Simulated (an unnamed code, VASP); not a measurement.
One calculation of InP, two programs

```
P In
1.0
     0.00000    2.98151    2.98151
     2.98151    0.00000    2.98151
     2.98151    2.98151    0.00000
P In
1 1
Direct
  0.25000 0.25000 0.25000
  0.00000 0.00000 0.00000
```

Alike in both runs: task single point; functional PBE; k mesh 7 × 7 × 7; occupations fermi-dirac, width 0.0218 eV; no spin polarisation.

|  | VASP | unnamed code |
| --- | --- | --- |
| version | VASP 6.6.1 | unnamed code |
| potentials or method | VASP PAW PBE potentials, release 64 (P, In_d), cutoff 500 eV | PAW plane waves |
| valence electrons in the cell | 18 | 18 |

```csv
,VASP,unnamed code,unnamed code less VASP
pressure (GPa),-0.2,-0.1,+0.05
```
